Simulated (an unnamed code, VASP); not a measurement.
Mn in VASP and in the unnamed code

Contents of POSCAR:

```
Mn
1.0
    0.0000000000      2.5879850634      2.5879850634
    2.5879850634      0.0000000000      2.5879850634
    2.5879850634      2.5879850634      0.0000000000
Mn
2
Direct
    1.0000000000      0.0000000000      0.0000000000
    0.5000000000      0.5000000000      0.5000000000
```

The input INCAR.step1:

```
SYSTEM = Mn
ALGO = Normal
EDIFF = 1E-4
ENCUT = 520
GGA = PE
ISMEAR = -1
ISPIN = 2
LASPH = .True.
LCHARG = .False.
LMAXMIX = 4
LREAL = .False.
LWAVE = .True.
MAGMOM = 3.708 -3.708
NBANDS = 24
NELM = 150
PREC = Accurate
SIGMA = 0.05
```

File INCAR.step2:

```
SYSTEM = Mn
ALGO = Normal
EDIFF = 1E-6
ENCUT = 520
ISIF = 2
ISMEAR = -1
ISPIN = 2
ISTART = 1
LASPH = .True.
LCHARG = .False.
LMAXMIX = 4
LMIXTAU = .True.
LORBIT = 11
LREAL = .False.
LWAVE = .False.
MAGMOM = 3.708 -3.708
METAGGA = R2SCAN
NBANDS = 24
NELM = 150
PREC = Accurate
SIGMA = 0.05
```

File KPOINTS:

```
k-points
0
Gamma
  12 12 12
  0 0 0
```

Input for the unnamed code:

```yaml
crystal:
  lattice:
    - [0.0, 2.5879850634, 2.5879850634]
    - [2.5879850634, 0.0, 2.5879850634]
    - [2.5879850634, 2.5879850634, 0.0]
  atoms:
    - { symbol: Mn, position: [1.0, 0.0, 0.0], spin: 3.708 }
    - { symbol: Mn, position: [0.5, 0.5, 0.5], spin: -3.708 }
hamiltonian:
  xc: r2scan
  pseudopotentials:
    kind: paw
    paw:
      Mn: "pseudopotentials/Mn.paw"
basis:
  ecutwfc: 500
  fft_grid_basis: typed
kpoints:
  mp_grid: { grid: [12, 12, 12], shift: [0, 0, 0] }
magnetization:
  spin_polarized: true
scf:
  occupations: { method: fermi_dirac, width: 0.05 }
  lower_state_search: "off"
output:
  stress: true
```

Alike in both runs: task single point; functional r2SCAN; k mesh 12 × 12 × 12; occupations fermi-dirac, width 0.05 eV; collinear spin.

|  | VASP | unnamed code |
| --- | --- | --- |
| version | VASP 6.6.1 | unnamed code |
| potentials or method | VASP PAW PBE potentials, release 64 (Mn_pv) | plane waves (500 eV) with PAW, scalar-relativistic |
| plane-wave cutoff (eV) | 520 | 500 |
| valence electrons in the cell | 26 | 30 |

```tsv
	VASP	unnamed code	unnamed code less VASP
pressure (GPa)	-1.3	-1.4	-0.10
net moment per atom (μB)	0.00	0.00	0.000
size of the moment on the site where the two differ most (μB)	3.89	3.83	-0.064
```

VASP's potentials were made for PBE, not for r2SCAN. Site moments also hang on the region over which each program counts them. The functional is the same, so the differences come from potentials, cutoffs and numerics. VASP's potentials hold 26 valence electrons a cell and the unnamed code's 30, so a difference there can come from the potentials and not from the codes. The unnamed code's warnings: stability check not made.

Run times:

|  | VASP | unnamed code |
| --- | --- | --- |
| wall time | not given | 27 s |
| run on | 1 core | 1 thread |
| processor | Intel Xeon Platinum 8259CL (Skylake/Cascade Lake) | Intel Xeon Platinum 8259CL (Skylake/Cascade Lake) |
| launch command | `mpirun -np 1 vasp_std > vasp.out` | `dft run input.yaml --threads 1 --pin off --max-ram 3584MiB --backend cpu --events-out ev --progress --plain --runs-dir out` |

Each run was timed once on a shared host, so it is rough. A time includes anything else that the run computed. The unnamed code was a development build.
